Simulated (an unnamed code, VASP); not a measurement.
**Two plane-wave programs on SnS2**

File INCAR:

```
PREC = Accurate
ENCUT = 400
EDIFF = 1E-6
ISMEAR = 0
SIGMA = 0.02
LREAL = F
LASPH = T
NELM = 120
ALGO = Normal
ISIF = 2
LWAVE = F
LCHARG = F
LDIPOL = T
IDIPOL = 3
DIPOL = 0.5 0.5 0.500
GGA = PE
IVDW = 12
NBANDS = 20
GGA_COMPAT = F
NELMDL = -8
```

Contents of KPOINTS:

```
Automatic mesh
0
Gamma
  9 9 1
```

The input POSCAR:

```
SnS2
1.0
    3.4450000000      0.0000000000      0.0000000000
   -1.7225000000      2.9834575160      0.0000000000
    0.0000000000      0.0000000000     31.9155374534
S Sn
2 1
Direct
    0.0000000000      0.0000000000      0.4547229373
    0.6666666667      0.3333333333      0.5453057766
    0.3333333333      0.6666666667      0.5000146952
```

Input for the unnamed code:

```yaml
crystal:
  lattice:
    - [3.445, 0.0, 0.0]
    - [-1.7225, 2.983457516, 0.0]
    - [0.0, 0.0, 31.9155374534]
  atoms:
    - { symbol: S, position: [0.0, 0.0, 0.4547229373] }
    - { symbol: Sn, position: [0.3333333333, 0.6666666667, 0.5000146952] }
    - { symbol: S, position: [0.6666666667, 0.3333333333, 0.5453057766] }
  periodic: [true, true, false]
basis:
  ecutwfc: 420
kpoints:
  mp_grid: { grid: [9, 9, 1] }
hamiltonian:
  xc: pbe
  dispersion: d3bj
scf:
  occupations: { method: gaussian, width: 0.02 }
output:
  forces: true
  stress: true
  eigenvalues: true
```

Alike in both runs: task single point; functional PBE; dispersion D3(BJ); k mesh 9 × 9 × 1; occupations gaussian, width 0.02 eV; no spin polarisation.

```csv
,VASP,unnamed code
version,VASP 6.6.1,unnamed code
potentials or method,"VASP PAW PBE potentials, release 64 (S, Sn_d), cutoff 400 eV","scalar-relativistic, plane waves, PAW"
valence electrons in the cell,26,26
```

The unnamed code gave:

| Quantity | Value |
| --- | --- |
| gap on the k mesh at the Fermi level (eV) | 1.83 |
| least direct gap on the mesh (eV) | 2.21 |
| rms of the force components (eV/Å) | 0.779 |

Question: Which values does VASP return?

Answer: gap on the k mesh at the Fermi level (eV): 1.83; least direct gap on the mesh (eV): 2.21; rms of the force components (eV/Å): 0.774.

The unnamed code's warnings: structure snapped to symmetry.

How long it took:

|  | unnamed code | VASP |
| --- | --- | --- |
| wall time | 3.9 s | not given |
| run on | 1 thread | 1 core |
| processor | Intel Xeon Platinum 8488C (Sapphire Rapids) | AMD EPYC 9R45 (Zen 5) |
| launch command | `dft run input.yaml --threads 1 --pin off --max-ram 3072MiB --backend cpu --events-out ev --progress --plain --runs-dir out` | `mpirun -np 1 vasp_std > vasp.out` |

Each run was timed once on a shared host, so it is rough. A time includes anything else that the run computed. The unnamed code was a development build. These times show the scale of the cost.
